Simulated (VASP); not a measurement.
Set up this calculation in VASP 6.6.1, as the native input.

```yaml
Task: band structure
Functional: LDA
Potentials_or_basis: VASP PAW LDA potentials, release 64 (Y_sv, N)
Cutoff: 640 eV
k_mesh: 12 × 12 × 12
Occupations: gaussian, width 0.03 eV
Spin: non-collinear spin, zero start, spin-orbit coupling
Starting_moments: "[[0.0, 0.0, 0.0], [0.0, 0.0, 0.0]] μB"
Tolerance_level: standard
Purpose: bands
Route: fixed density (ICHARG 11)
Further_INCAR_settings: ALGO = Normal; EDIFF = 1e-07; NBANDS = 60
```

Crystal: YN.

```
CELL_PARAMETERS angstrom
0.00000 2.43850 2.43850
2.43850 0.00000 2.43850
2.43850 2.43850 0.00000
ATOMIC_POSITIONS crystal
Y 0.00000 0.00000 0.00000
N 0.50000 0.50000 0.50000
```

These files were run (other wordings do the same):

POSCAR

```
YN
1.0
    0.0000000000      2.4385000000      2.4385000000
    2.4385000000      0.0000000000      2.4385000000
    2.4385000000      2.4385000000      0.0000000000
Y N
1 1
Direct
    0.0000000000      0.0000000000      0.0000000000
    0.5000000000      0.5000000000      0.5000000000
```

INCAR.step1

```
GGA = CA ; LSORBIT = T
MAGMOM = 0 0 0 0 0 0 ; LORBIT = 11
ISMEAR = 0 ; SIGMA = 0.03
LWAVE = F ; LCHARG = T
NBANDS = 60 ; PREC = Accurate
LASPH = T ; LREAL = F
ALGO = Normal ; EDIFF = 1E-7
NELM = 200 ; GGA_COMPAT = F
ENCUT = 640 ; EFERMI = MIDGAP
LMAXMIX = 4
```

KPOINTS.step1

```
Automatic mesh
0
Gamma
  12 12 12
  0 0 0
```

INCAR.step2

```
GGA = CA ; LSORBIT = T
MAGMOM = 0 0 0 0 0 0 ; LORBIT = 11
ISMEAR = 0 ; SIGMA = 0.03
LWAVE = F ; LCHARG = F
NBANDS = 60 ; PREC = Accurate
LASPH = T ; LREAL = F
ALGO = Normal ; EDIFF = 1E-7
NELM = 200 ; GGA_COMPAT = F
ENCUT = 640 ; EFERMI = MIDGAP
LMAXMIX = 4 ; ICHARG = 11
```

KPOINTS.step2

```
path GXWKGLUWLK,UX
32
line-mode
reciprocal
 0.0000000000  0.0000000000  0.0000000000  G
 0.5000000000  0.0000000000  0.5000000000  X

 0.5000000000  0.0000000000  0.5000000000  X
 0.5000000000  0.2500000000  0.7500000000  W

 0.5000000000  0.2500000000  0.7500000000  W
 0.3750000000  0.3750000000  0.7500000000  K

 0.3750000000  0.3750000000  0.7500000000  K
 0.0000000000  0.0000000000  0.0000000000  G

 0.0000000000  0.0000000000  0.0000000000  G
 0.5000000000  0.5000000000  0.5000000000  L

 0.5000000000  0.5000000000  0.5000000000  L
 0.6250000000  0.2500000000  0.6250000000  U

 0.6250000000  0.2500000000  0.6250000000  U
 0.5000000000  0.2500000000  0.7500000000  W

 0.5000000000  0.2500000000  0.7500000000  W
 0.5000000000  0.5000000000  0.5000000000  L

 0.5000000000  0.5000000000  0.5000000000  L
 0.3750000000  0.3750000000  0.7500000000  K

 0.6250000000  0.2500000000  0.6250000000  U
 0.5000000000  0.0000000000  0.5000000000  X
```

Potentials or basis: VASP PAW LDA potentials, release 64 (Y_sv, N).

Command:

```sh
$ cat potpaw_LDA.64/Y_sv/POTCAR potpaw_LDA.64/N/POTCAR > POTCAR
$ cp INCAR.step1 INCAR
$ cp KPOINTS.step1 KPOINTS
$ mpirun -np 1 vasp_ncl > vasp.out
$ cp INCAR.step2 INCAR
$ cp KPOINTS.step2 KPOINTS
$ mpirun -np 1 vasp_ncl > vasp.out
```

It gave:

The net moment is 0.00 μB per cell.

Caveat: the log is that of the step along the path at fixed density, whose energy, stress, charges and moments have no meaning.

Wall time 9.6 min on 1 thread of Intel(R) Xeon(R) 6975P-C (Granite Rapids), with other jobs on the host, peak memory 0.94 GiB.
